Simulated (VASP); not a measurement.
Set up this calculation in VASP 6.6.1, as the native input.

| Property | Result |
| --- | --- |
| Task | single point |
| Functional | PBE |
| Potentials or basis | VASP PAW PBE potentials, release 64 (B, As, Al) |
| Cutoff | 500 eV |
| k mesh | 4 × 4 × 2 |
| Occupations | gaussian, width 0.01 eV |
| Spin | no spin polarisation |
| Dipole correction | no |
| Further INCAR settings | ALGO = Normal; EDIFF = 1e-06; NBANDS = 16 |

The structure of AlBAs2 lies in POSCAR:

```
AlBAs2
1.0
    3.6608835434      0.0000000000      0.0000000000
    0.0000000000      3.6608835434      0.0000000000
    0.0000000000      0.0000000000      5.4129837993
B As Al
1 2 1
Direct
    0.0000000000      0.0000000000      0.0000000000
    0.0000000000      0.5000000000      0.2128693898
    0.5000000000      0.0000000000      0.7871306102
    0.5000000000      0.5000000000      0.5000000000
```

The input as run:

INCAR

```
SYSTEM = AlBAs2
PREC = Accurate ; ENCUT = 500
EDIFF = 1E-6 ; ISMEAR = 0
SIGMA = 0.01 ; LREAL = .False.
LASPH = .True. ; NELM = 120
ALGO = Normal ; ISIF = 2
LWAVE = .False. ; LCHARG = .False.
GGA = PE ; NBANDS = 16
GGA_COMPAT = .False.
```

KPOINTS

```
Automatic mesh
0
Gamma
  4 4 2
  0 0 0
```

Potentials or basis: VASP PAW PBE potentials, release 64 (B, As, Al).

The run is started by

```sh
$ cat potpaw_PBE.64/B/POTCAR potpaw_PBE.64/As/POTCAR potpaw_PBE.64/Al/POTCAR > POTCAR
$ mpirun -np 1 vasp_std > vasp.out
```

Results of the run:

* Pressure: 2.4 GPa
* Largest force: 0.174 eV/Å
* Band gap on the k mesh: 0.69 eV, indirect (least direct gap 0.72 eV)

Caveat: the k points lie up to 0.58 Å⁻¹ apart.

It took 29 s on 1 thread of AMD EPYC 7R13, with other jobs on the host, peak memory 0.15 GiB.
